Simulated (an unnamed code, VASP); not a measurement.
**Two plane-wave programs on Rb2BaS2**

```
CELL_PARAMETERS angstrom
2.46876 -4.27601 0.00000
-7.40627 -4.27601 0.00000
0.00000 0.00000 -8.62440
ATOMIC_POSITIONS crystal
Rb 0.00000 0.66667 0.63958
Rb 0.50000 0.16667 0.63958
Rb 0.50000 0.83333 0.36042
Rb 0.00000 0.33333 0.36042
Ba 0.50000 0.50000 0.00000
Ba 0.00000 0.00000 0.00000
S 0.00000 0.66667 0.19793
S 0.50000 0.16667 0.19793
S 0.50000 0.83333 0.80207
S 0.00000 0.33333 0.80207
```

Alike in both runs: task single point; functional PBE; k mesh 4 × 2 × 2; occupations gaussian, width 0.1 eV; no spin polarisation.

|  | VASP | unnamed code |
| --- | --- | --- |
| version | VASP 6.6.1 | unnamed code |
| potentials or method | VASP PAW PBE potentials, release 64 (Rb_sv, Ba_sv, S) | scalar-relativistic, plane waves, PAW |
| plane-wave cutoff (eV) | 520 | 420 |
| valence electrons in the cell | 80 | 80 |

|  | VASP | unnamed code | unnamed code less VASP |
| --- | --- | --- | --- |
| gap on the k mesh at the Fermi level (eV) | 2.30 | 2.31 | +0.014 |
| least direct gap on the mesh (eV) | 2.41 | 2.42 | +0.014 |
| pressure (GPa) | 0.2 | 0.0 | -0.20 |
| rms of the force components (eV/Å) | 0.015 | 0.001 | -0.0142 |

Atom by atom the forces differ by 0.015 eV/Å (rms over components).

Neither program's run includes spin-orbit coupling.

How long it took:

|  | VASP | unnamed code |
| --- | --- | --- |
| wall time | not given | 16 s |
| run on | 1 core | 1 thread |
| processor | Intel Xeon 6975P-C (Granite Rapids) | Arm Neoverse V1 |
| launch command | `mpirun -np 1 vasp_std > vasp.out` | `dft run input.yaml --threads 1 --pin off --max-ram 2560MiB --backend cpu --events-out ev --progress --plain --runs-dir out` |

Each run was timed once on a shared host, so it is rough. A time includes anything else that the run computed. The unnamed code was a development build. These times show the scale of the cost.
